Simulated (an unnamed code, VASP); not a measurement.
NiMoIrPdW in VASP and in the unnamed code

INCAR

```
PREC = Accurate
ENCUT = 600
EDIFF = 1E-7
ISMEAR = -1
SIGMA = 0.05
LREAL = False
LASPH = True
NELM = 150
ALGO = Normal
ISIF = 3
LWAVE = False
LCHARG = False
ISPIN = 2
MAGMOM = 1 1 0 0.6 0
LORBIT = 11
LMAXMIX = 4
GGA = PE
IVDW = 12
IBRION = 2
NSW = 80
EDIFFG = -0.02
```

The input KPOINTS:

```
Automatic mesh
0
Gamma
  7 7 2
```

The input POSCAR:

```
NiMoIrPdW
1.0
    2.7661600000      0.0000000000      0.0000000000
   -1.3830800000      2.3955700000      0.0000000000
    0.0000000000      0.0000000000     11.0229200000
Ni Mo Pd Ir W
1 1 1 1 1
Direct
    0.3333300000      0.6666700000      0.5971200000
    0.0000000000      0.0000000000      0.4107400000
    0.6666700000      0.3333300000      0.7952000000
    0.6666700000      0.3333300000      0.1996000000
    0.3333300000      0.6666700000      0.9973400000
```

Contents of input.yaml:

```yaml
crystal:
  lattice:
    - [2.76616, 0.0, 0.0]
    - [-1.38308, 2.39557, 0.0]
    - [0.0, 0.0, 11.02292]
  atoms:
    - { symbol: Ni, position: [0.33333, 0.66667, 0.59712], spin: 1.0 }
    - { symbol: Mo, position: [0.0, 0.0, 0.41074], spin: 1.0 }
    - { symbol: Pd, position: [0.66667, 0.33333, 0.7952] }
    - { symbol: Ir, position: [0.66667, 0.33333, 0.1996], spin: 0.6 }
    - { symbol: W, position: [0.33333, 0.66667, 0.99734] }
kpoints:
  mp_grid: { grid: [7, 7, 2] }
scf:
  occupations: { method: fermi_dirac, width: 0.05 }
hamiltonian:
  xc: pbe
  dispersion: d3bj
  pseudopotentials: { kind: all_electron, datasets: crystal }
magnetization:
  spin_polarized: true
output:
  forces: true
  stress: true
relax:
  f_tol: 0.02
  max_steps: 60
  cell: {}
```

Alike in both runs: task relaxation of cell and atoms; functional PBE; dispersion D3(BJ); k mesh 7 × 7 × 2; occupations fermi-dirac, width 0.05 eV; collinear spin.

|  | VASP | unnamed code |
| --- | --- | --- |
| version | VASP 6.6.1 | unnamed code |
| potentials or method | VASP PAW PBE potentials, release 64 (Ni, Mo_sv, Pd, Ir, W_sv), cutoff 600 eV | all-electron PAW datasets made for the crystal |

|  | VASP | unnamed code | unnamed code less VASP |
| --- | --- | --- | --- |
| net moment per atom (μB) | 0.00 | 0.00 | 0.000 |
| relaxed volume (Å³/atom) | 14.24 | 14.22 | -0.028 |
| relaxed length of the cell vector where the two differ most in proportion (Å) | 2.749 | 2.746 | -0.0024 |

The unnamed code ran all-electron here, and VASP with PAW potentials.

The k mesh is coarse, so the values compare programs but aren't converged. Neither program's run includes spin-orbit coupling. Noted on the unnamed code's run: the k mesh is thin for a metal, which can move the energy by tens of meV per atom; the program listed the state as in doubt.

How long it took:

- unnamed code: 89 s of wall time on 8 threads of an Intel Xeon 6975P-C (Granite Rapids), started by `dft run input.yaml --threads 8 --pin off --max-ram 24576MiB --backend cpu --events-out ev --progress --plain --runs-dir out`.

Each time is that of a single run on a host shared with other jobs, which can slow it. The unnamed code's time covers its whole relaxation, of 6 steps. The unnamed code was a development build. These times show the scale of the cost.
